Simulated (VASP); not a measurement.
# K3HF4 (P-43m) in VASP: single point with PBE

Aim: the single point of K3HF4 with PBE.

Everything below comes from runs of VASP 6.6.1. Logs are shortened: lines on timing, memory, paths and dates and some standing lists are left out, and cuts for length are marked.

### 1 The cell of the first run

The structure is cubic, space group P-43m (No. 215). Conventional cell: a = 5.248 Å, b = 5.248 Å, c = 5.248 Å, α = 90.00°, β = 90.00°, γ = 90.00°. K (site symmetry -42m) has 4 F at 2.56 Å within 3.4 Å. H (site symmetry -43m) has 4 F at 1.64 Å within 2.2 Å. Within 2.2 Å of F (site symmetry 3m) lie 1 H at 1.64 Å.

The cell was generated, and may not be a known phase.

### 2 Single point, PBE

Input file INCAR:

```
SYSTEM = K3HF4
  PREC = Accurate
  ENCUT = 600
  EDIFF = 1E-6
  ISMEAR = 0
  SIGMA = 0.15
  LREAL = .False.
  LASPH = .True.
  NELM = 120
  ALGO = Normal
  ISIF = 2
  LWAVE = .False.
  LCHARG = .False.
  GGA = PE
  NBANDS = 38
  GGA_COMPAT = .False.
```

Input file KPOINTS:

```
regular mesh
0
Gamma
  2 2 2
  0 0 0
```

Input file POSCAR:

```
K3HF4
1.0
    5.2475898570      0.0000000000      0.0000000000
    0.0000000000      5.2475898570      0.0000000000
    0.0000000000      0.0000000000      5.2475898570
K H F
3 1 4
Direct
    0.0000000000      0.5000000000      0.5000000000
    0.5000000000      0.5000000000      0.0000000000
    0.5000000000      0.0000000000      0.5000000000
    0.0000000000      0.0000000000      0.0000000000
    0.8198764669      0.8198764669      0.1801235331
    0.8198764669      0.1801235331      0.8198764669
    0.1801235331      0.8198764669      0.8198764669
    0.1801235331      0.1801235331      0.1801235331
```

Potentials or basis: VASP PAW PBE potentials, release 64 (K_sv, H, F).

Started as:

```sh
$ cat potpaw_PBE.64/K_sv/POTCAR potpaw_PBE.64/H/POTCAR potpaw_PBE.64/F/POTCAR > POTCAR
$ mpirun -np 1 vasp_std > vasp.out
```

OUTCAR:

```text
SYSTEM = K3HF4
   PREC = Accurate
   ENCUT = 600
   EDIFF = 1E-6
   ISMEAR = 0
   LREAL = .False.
   LASPH = .True.
   NELM = 120
   ISIF = 2
   GGA = PE

 ion  position               nearest neighbor table
   1  0.000  0.500  0.500-   5 2.56   6 2.56   7 2.56   8 2.56   2 3.71   3 3.71   2 3.71   3 3.71
                             2 3.71   3 3.71   2 3.71   3 3.71
   2  0.500  0.500  0.000-   5 2.56   6 2.56   7 2.56   8 2.56   1 3.71   3 3.71   1 3.71   3 3.71
                             3 3.71   3 3.71   1 3.71   1 3.71
   3  0.500  0.000  0.500-   5 2.56   6 2.56   7 2.56   8 2.56   1 3.71   2 3.71   2 3.71   1 3.71
                             2 3.71   2 3.71   1 3.71   1 3.71
   4  0.000  0.000  0.000-
   5  0.820  0.820  0.180-   1 2.56   2 2.56   3 2.56
   6  0.820  0.180  0.820-   1 2.56   2 2.56   3 2.56
   7  0.180  0.820  0.820-   1 2.56   2 2.56   3 2.56
   8  0.180  0.180  0.180-   1 2.56   2 2.56   3 2.56

  LATTYP: Found a simple cubic cell.
 ALAT       =     5.2475898570

  Lattice vectors:

 A1 = (   5.2475898570,   0.0000000000,   0.0000000000)
 A2 = (   0.0000000000,   5.2475898570,   0.0000000000)
 A3 = (   0.0000000000,   0.0000000000,   5.2475898570)

Analysis of symmetry for initial positions (statically):
=====================================================================
 Subroutine PRICEL returns:
 Original cell was already a primitive cell.

 Routine SETGRP: Setting up the symmetry group for a
 simple cubic supercell.

 Subroutine GETGRP returns: Found 24 space group operations
 (whereof 24 operations were pure point group operations)
 out of a pool of 48 trial point group operations.

The static configuration has the point symmetry T_d .

Analysis of symmetry for dynamics (positions and initial velocities):
=====================================================================
 Subroutine PRICEL returns:
 Original cell was already a primitive cell.

 Routine SETGRP: Setting up the symmetry group for a
 simple cubic supercell.

 Subroutine GETGRP returns: Found 24 space group operations
 (whereof 24 operations were pure point group operations)
 out of a pool of 48 trial point group operations.

The dynamic configuration has the point symmetry T_d .

 Subroutine INISYM returns: Found 24 space group operations
 (whereof 24 operations are pure point group operations),
 and found     1 'primitive' translations

----------------------------------------------------------------------------------------

                                     Primitive cell

  volume of cell :     144.5039

  direct lattice vectors                    reciprocal lattice vectors
     5.247589857  0.000000000  0.000000000     0.190563673  0.000000000  0.000000000
     0.000000000  5.247589857  0.000000000     0.000000000  0.190563673  0.000000000
     0.000000000  0.000000000  5.247589857     0.000000000  0.000000000  0.190563673

  length of vectors
     5.247589857  5.247589857  5.247589857     0.190563673  0.190563673  0.190563673

  position of ions in fractional coordinates (direct lattice)
     0.000000000  0.500000000  0.500000000
     0.500000000  0.500000000  0.000000000
     0.500000000  0.000000000  0.500000000
     0.000000000  0.000000000  0.000000000
     0.819876467  0.819876467  0.180123533
     0.819876467  0.180123533  0.819876467
     0.180123533  0.819876467  0.819876467
     0.180123533  0.180123533  0.180123533

  ion indices of the primitive-cell ions
   primitive index   ion index
                 1           1
                 2           2
                 3           3
                 4           4
                 5           5
                 6           6
                 7           7
                 8           8

----------------------------------------------------------------------------------------

 KPOINTS: regular mesh

Automatic generation of k-mesh.
 Grid dimensions read from file:
 generate k-points for:    2    2    2

 Generating k-lattice:

  Cartesian coordinates                     Fractional coordinates (reciprocal lattice)
     0.095281837  0.000000000  0.000000000     0.500000000  0.000000000  0.000000000
     0.000000000  0.095281837  0.000000000     0.000000000  0.500000000  0.000000000
     0.000000000  0.000000000  0.095281837     0.000000000  0.000000000  0.500000000

  Length of vectors
     0.095281837  0.095281837  0.095281837

  Shift w.r.t. Gamma in fractional coordinates (k-lattice)
     0.000000000  0.000000000  0.000000000

 Subroutine IBZKPT returns following result:
 ===========================================

 Found      4 irreducible k-points:

 Following reciprocal coordinates:
            Coordinates               Weight
  0.000000  0.000000  0.000000      1.000000
  0.500000  0.000000  0.000000      3.000000
  0.500000  0.500000  0.000000      3.000000
  0.500000  0.500000  0.500000      1.000000
   k-points           NKPTS =      4   k-points in BZ     NKDIM =      4   number of bands    NBANDS=     38
   number of dos      NEDOS =    301   number of ions     NIONS =      8
   total plane-waves  NPLWV =  74088
   dimension x,y,z NGX =    42 NGY =   42 NGZ =   42
   dimension x,y,z NGXF=    84 NGYF=   84 NGZF=   84
   ions per type =               3   1   4
   NGX,Y,Z   is equivalent  to a cutoff of  13.31, 13.31, 13.31 a.u.
   NGXF,Y,Z  is equivalent  to a cutoff of  26.61, 26.61, 26.61 a.u.
 SYSTEM =  K3HF4
   PREC   = accura    normal or accurate (medium, high low for compatibility)
   ISTART =      0    job   : 0-new  1-cont  2-samecut
   ICHARG =      2    charge: 1-file 2-atom 10-const
   ISPIN  =      1    spin polarized calculation?
   LNONCOLLINEAR =      F non collinear calculations
   LSORBIT =      F    spin-orbit coupling
   LASPH  =      T    aspherical Exc in radial PAW
   ENCUT  =  600.0 eV  44.10 Ry    6.64 a.u.  10.48 10.48 10.48*2*pi/ulx,y,z
   NELM   =    120;   NELMIN=  2; NELMDL= -5     # of ELM steps
   EDIFF  = 0.1E-05   stopping-criterion for ELM
   LREAL  =      F    real-space projection
   EDIFFG = 0.1E-04   stopping-criterion for IOM
   NSW    =      0    number of steps for IOM
   IBRION =     -1    ionic relax: 0-MD 1-quasi-New 2-CG
   NFREE  =      0    steps in history (QN), initial steepest desc. (CG)
   ISIF   =      2    stress and relaxation
   ISYM   =      2    0-nonsym 1-usesym 2-fastsym
   POTIM  = 0.5000    time-step for ionic-motion
   TEBEG  =    0.0;   TEEND  =   0.0 temperature during run
   PSTRESS=    0.0 pullay stress
   NELECT =      56.0000    total number of electrons
   NUPDOWN=      -1.0000    fix difference up-down
   EMIN   =  10.00;   EMAX   =-10.00  energy-range for DOS
   EFERMI =   0.00;   METHOD = LEGACY
   ISMEAR =     0;   SIGMA  =   0.15  broadening in eV -4-tet -1-fermi 0-gaus
   EFERMI_NEDOS =   21; number of points for ismear=-14 and -15
   IALGO  =     38    algorithm
   IMIX   =      4    mixing-type and parameters
     AMIX     =   0.40;   BMIX     =  1.00
     AMIX_MAG =   1.60;   BMIX_MAG =  1.00
  volume/ion in A,a.u.               =      18.06       121.90
  Fermi-wavevector in a.u.,A,eV,Ry     =   1.193560  2.255502 19.382665  1.424586
  Thomas-Fermi vector in A             =   2.329571
   LORBIT       =      0    0 simple, 1 ext, 2 COOP (PROOUT), +10 PAW based schemes
   GGA     = PE    functional components
   LHFCALC =     F    Hartree Fock is set to
   AEXX    =    0.0000 exact exchange contribution
   IVDW    =     0    specifies the selected vdW correction
   LEPSILON=     F    determine dielectric tensor
   LRPA    =     F    only Hartree local field effects (RPA)
 non-spin polarized calculation
 Gauss-broadening in eV      SIGMA  =   0.15
  energy-cutoff  :      600.00
  volume of cell :      144.50
 maximum number of plane-waves:      4828
 NGX is ok and might be reduce to    42

 number of electron      56.0000011 magnetization

 Free energy of the ion-electron system (eV)
  ---------------------------------------------------
  ext. energy  EPLUGINS =         0.00000000
  ---------------------------------------------------
  free energy    TOTEN  =       -30.07541138 eV

  energy without entropy =      -30.07541138  energy(sigma->0) =      -30.07541138

 E-fermi :  -1.7194     XC(G=0):  -7.9367

 val. band max:       -2.4814077396   @ k =   0.0000   0.0000   0.0000
 cond. band min:       1.3063968460   @ k =   0.0000   0.0000   0.0000
 fundamental gap:      3.7878045856
 Fermi energy:        -1.7194386521

 k-point     1 :       0.0000    0.0000    0.0000
  band No.  band energies     occupation
      1     -29.7761      2.00000
      2     -29.6759      2.00000
      3     -29.6759      2.00000
      4     -21.9134      2.00000
      5     -21.5588      2.00000
      6     -21.5588      2.00000
[... 30 lines left out ...]
     37       8.5991      0.00000
     38       8.5991      0.00000

 k-point     2 :       0.5000    0.0000    0.0000
  band No.  band energies     occupation
      1     -29.7421      2.00000
      2     -29.7093      2.00000
      3     -29.6756      2.00000
      4     -21.9638      2.00000
      5     -21.5575      2.00000
      6     -21.5575      2.00000
[... 30 lines left out ...]
     37       7.4307      0.00000
     38       7.7822      0.00000

 k-point     3 :       0.5000    0.5000    0.0000
  band No.  band energies     occupation
      1     -29.7087      2.00000
      2     -29.7087      2.00000
      3     -29.7086      2.00000
      4     -21.9755      2.00000
      5     -21.5462      2.00000
      6     -21.5462      2.00000
[... 30 lines left out ...]
     37       7.7275      0.00000
     38       7.9895      0.00000

 k-point     4 :       0.5000    0.5000    0.5000
  band No.  band energies     occupation
      1     -29.7081      2.00000
      2     -29.7081      2.00000
      3     -29.7081      2.00000
      4     -21.9472      2.00000
      5     -21.5491      2.00000
      6     -21.5491      2.00000
[... 30 lines left out ...]
     37       8.0879      0.00000
     38       8.1924      0.00000

------------------------ aborting loop because EDIFF is reached ----------------------------------------

  FORCE on cell =-STRESS in cart. coord.  units (eV):
  Direction    XX          YY          ZZ          XY          YZ          ZX
  --------------------------------------------------------------------------------------
  -------------------------------------------------------------------------------------
  Total       -0.2923594     -0.2923594     -0.2923594      0.0000000      0.0000000      0.0000000
  in kB       -3.2415142     -3.2415142     -3.2415142      0.0000000      0.0000000      0.0000000
  external PRESSURE =      -3.2415142 kB  Pullay stress =       0.0000000 kB

 VOLUME and BASIS-vectors are now :
 -----------------------------------------------------------------------------
  energy-cutoff  :      600.00
  volume of cell :      144.50
      direct lattice vectors                 reciprocal lattice vectors
     5.247589857  0.000000000  0.000000000     0.190563673  0.000000000  0.000000000
     0.000000000  5.247589857  0.000000000     0.000000000  0.190563673  0.000000000
     0.000000000  0.000000000  5.247589857     0.000000000  0.000000000  0.190563673

 POSITION                                       TOTAL-FORCE (eV/Angst)
 -----------------------------------------------------------------------------------
      0.00000      2.62379      2.62379         0.000000     -0.000000     -0.000000
      2.62379      2.62379      0.00000         0.000000     -0.000000     -0.000000
      2.62379      0.00000      2.62379        -0.000000     -0.000000     -0.000000
      0.00000      0.00000      0.00000        -0.000000     -0.000000     -0.000000
      4.30238      4.30238      0.94521         0.027451      0.027451     -0.027451
      4.30238      0.94521      4.30238         0.027451     -0.027451      0.027451
      0.94521      4.30238      4.30238        -0.027451      0.027451      0.027451
      0.94521      0.94521      0.94521        -0.027451     -0.027451     -0.027451
 -----------------------------------------------------------------------------------
    total drift:                               -0.000000     -0.000000     -0.000000

  FREE ENERGIE OF THE ION-ELECTRON SYSTEM (eV)
  ---------------------------------------------------
  free  energy   TOTEN  =       -30.0754113771 eV

  energy  without entropy=      -30.0754113771  energy(sigma->0) =      -30.07541138
```

Run time: 44 s. Hardware: 1 thread of Intel Xeon (Emerald Rapids), shared host; peak memory 0.25 GiB.

What came out:

| Item | Value |
| --- | --- |
| Free energy | -30.0754 eV |
| Pressure | -0.3 GPa |
| Largest force | 0.048 eV/Å |
| Band gap on the k mesh | 3.79 eV |

Forces on the atoms (eV/Å):
```
K    0.000  0.000  0.000
K    0.000  0.000  0.000
K    0.000  0.000  0.000
H    0.000  0.000  0.000
F    0.027  0.027 -0.027
F    0.027 -0.027  0.027
F   -0.027  0.027  0.027
F   -0.027 -0.027 -0.027
```

Levels at points of the mesh, in eV from the valence-band top:
| k point | band 26 | band 27 | band 28 | band 29 | band 30 | band 31 |
| --- | --- | --- | --- | --- | --- | --- |
| (0.00, 0.00, 0.00) | 0.00 | 0.00 | 0.00 | 3.79 | 7.16 | 8.28 |
| (0.50, 0.00, 0.00) | -0.26 | -0.07 | -0.07 | 5.03 | 6.84 | 7.96 |
| (0.50, 0.50, 0.00) | -0.20 | -0.10 | -0.10 | 5.87 | 7.49 | 7.49 |
| (0.50, 0.50, 0.50) | -0.05 | -0.05 | -0.05 | 6.63 | 7.40 | 7.40 |

Caveat: the k points lie up to 0.60 Å⁻¹ apart.
